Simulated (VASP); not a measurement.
Wanted: the native input for a VASP 6.6.1 run.

* Task: electric field gradients
* Functional: PBE
* Potentials or basis: VASP PAW PBE potentials, release 64 (Au)
* Cutoff: 400 eV
* k mesh: 12 × 12 × 12
* Occupations: fermi-dirac, width 0.08 eV
* Spin: no spin polarisation
* Dipole correction: no
* Further INCAR settings: ALGO = Normal; EDIFF = 1e-08; NBANDS = 12

The structure of Au lies in POSCAR:

```
Au
1.0
    2.8017749104      0.0000000000      0.0000000000
    0.0000000000      2.8017749104      0.0000000000
    0.0000000000      0.0000000000      2.8017749104
Au
1
Direct
    0.0000000000      0.0000000000      0.0000000000
```

This cell differs from its parent crystal: volume scaled by 1.06.

These files were run (other wordings do the same):

INCAR

```
PREC = Accurate ; ENCUT = 400
EDIFF = 1E-8 ; ISMEAR = -1
SIGMA = 0.08 ; LREAL = F
LASPH = T ; NELM = 120
ALGO = Normal ; ISIF = 2
LWAVE = F ; LCHARG = F
GGA = PE ; LEFG = T
NBANDS = 12 ; GGA_COMPAT = F
```

KPOINTS

```
regular mesh
0
Gamma
  12 12 12
```

Potentials or basis: VASP PAW PBE potentials, release 64 (Au).

The run is started by

```console
$ cat potpaw_PBE.64/Au/POTCAR > POTCAR
$ mpirun -np 1 vasp_std > vasp.out
```

Results of the run:

- Pressure: -5.3 GPa

Caveat: without QUAD_EFG the Cq values of the log hold for a quadrupole moment of 1 mb, not for the nuclei.

Run time: 6.9 s on 1 thread of Intel(R) Xeon(R) Platinum 8488C (Sapphire Rapids) (shared host), peak memory 0.12 GiB.
